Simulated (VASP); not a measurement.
A run of VASP 6.6.1:

File POSCAR:

```
CdSe
1.0
    0.0000000000      3.0667854493      3.0667854493
    3.0667854493      0.0000000000      3.0667854493
    3.0667854493      3.0667854493      0.0000000000
Cd Se
1 1
Direct
    0.0000000000      0.0000000000      0.0000000000
    0.2500000000      0.2500000000      0.2500000000
```

Contents of INCAR.step1:

```
SYSTEM = CdSe
ALGO = Normal
EDIFF = 1E-5
ENCUT = 550
GGA = PE
GGA_COMPAT = .FALSE.
ISMEAR = 0
LASPH = .TRUE.
LCHARG = .FALSE.
LREAL = .FALSE.
LWAVE = .TRUE.
NBANDS = 16
NELM = 120
PREC = Accurate
SIGMA = 0.02
```

Contents of INCAR.step2:

```
SYSTEM = CdSe
ALGO = Normal
EDIFF = 1E-6
ENCUT = 550
GGA_COMPAT = .FALSE.
ISIF = 2
ISMEAR = 0
ISTART = 1
LASPH = .TRUE.
LCHARG = .FALSE.
LMIXTAU = .TRUE.
LREAL = .FALSE.
LWAVE = .FALSE.
METAGGA = R2SCAN
NBANDS = 16
NELM = 120
PREC = Accurate
SIGMA = 0.02
```

Contents of KPOINTS:

```
k-points
0
G
  8 8 8
  0 0 0
```

Potentials or basis: VASP PAW PBE potentials, release 64 (Cd, Se).

Launch:

```console
$ cat potpaw_PBE.64/Cd/POTCAR potpaw_PBE.64/Se/POTCAR > POTCAR
$ cp INCAR.step1 INCAR
$ mpirun -np 1 vasp_std > vasp.out
$ cp INCAR.step2 INCAR
$ mpirun -np 1 vasp_std > vasp.out
```

Hardware: 1 thread of Intel(R) Xeon(R) Processor (Emerald Rapids) (shared host).

Q: How long does it take, and how much memory?

A: Run time: 2.2 min on 1 thread of Intel(R) Xeon(R) Processor (Emerald Rapids), with other jobs on the host, peak memory 0.23 GiB. Counts: k points 29.
